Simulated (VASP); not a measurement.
Input of a VASP 6.6.1 run:

File POSCAR:

```
BN
1.0
    0.0000000000      1.8048245478      1.8048245478
    1.8048245478      0.0000000000      1.8048245478
    1.8048245478      1.8048245478      0.0000000000
B N
1 1
Direct
    0.0000000000      0.0000000000      0.0000000000
    0.2500000000      0.2500000000      0.2500000000
```

The input INCAR.step1:

```
SYSTEM = BN
PREC = Accurate
ENCUT = 500
EDIFF = 1E-8
ISMEAR = 0
SIGMA = 0.01
LREAL = .FALSE.
LASPH = .TRUE.
NELM = 60
ALGO = Normal
LWAVE = .TRUE.
LCHARG = .FALSE.
GGA = PE
```

File INCAR.step2:

```
SYSTEM = BN
PREC = Accurate
ENCUT = 500
EDIFF = 1E-8
ISMEAR = 0
SIGMA = 0.01
LREAL = .FALSE.
LASPH = .TRUE.
NELM = 1
ALGO = Exact
LWAVE = .TRUE.
LCHARG = .FALSE.
GGA = PE
NBANDS = 53
LOPTICS = .TRUE.
ISTART = 1
```

The input INCAR.step3:

```
SYSTEM = BN
PREC = Accurate
ENCUT = 500
EDIFF = 1E-8
ISMEAR = 0
SIGMA = 0.01
LREAL = .FALSE.
LASPH = .TRUE.
ALGO = EVGW0
LWAVE = .FALSE.
LCHARG = .FALSE.
GGA = PE
NELMGW = 1
NBANDS = 53
ENCUTGW = 150.0
NOMEGA = 48
PRECFOCK = Fast
ISTART = 1
NBANDSGW = 12
```

Contents of KPOINTS:

```
Automatic mesh
0
G
  8 8 8
  0 0 0
```

Potentials or basis: VASP PAW PBE potentials, release 64 (B_GW, N_GW).

Command:

```console
$ cat potpaw_PBE.64/B_GW/POTCAR potpaw_PBE.64/N_GW/POTCAR > POTCAR
$ cp INCAR.step1 INCAR
$ mpirun -np 1 vasp_std > vasp.out
$ cp INCAR.step2 INCAR
$ mpirun -np 1 vasp_std > vasp.out
$ cp INCAR.step3 INCAR
$ mpirun -np 1 vasp_std > vasp.out
```

(1) Predict the quasiparticle gap.

(2) Estimate the least direct quasiparticle gap.

(3) Estimate the band gap of the starting levels on the mesh.

(4) Predict the least direct gap of the starting levels on the mesh.

Results:

(1) 5.96 eV.

(2) 10.97 eV.

(3) 4.47 eV.

(4) 8.84 eV.

Caveat: the k points lie up to 0.38 Å⁻¹ apart; bands, screening cutoff and mesh are small and nothing is extrapolated, so the quasiparticle values aren't converged.

Cost: the VASP run behind this (2 atoms in its input) took 6.2 min (wall time) on one MPI rank of Intel Xeon 8259CL. The host was shared with other jobs, which can slow a run.
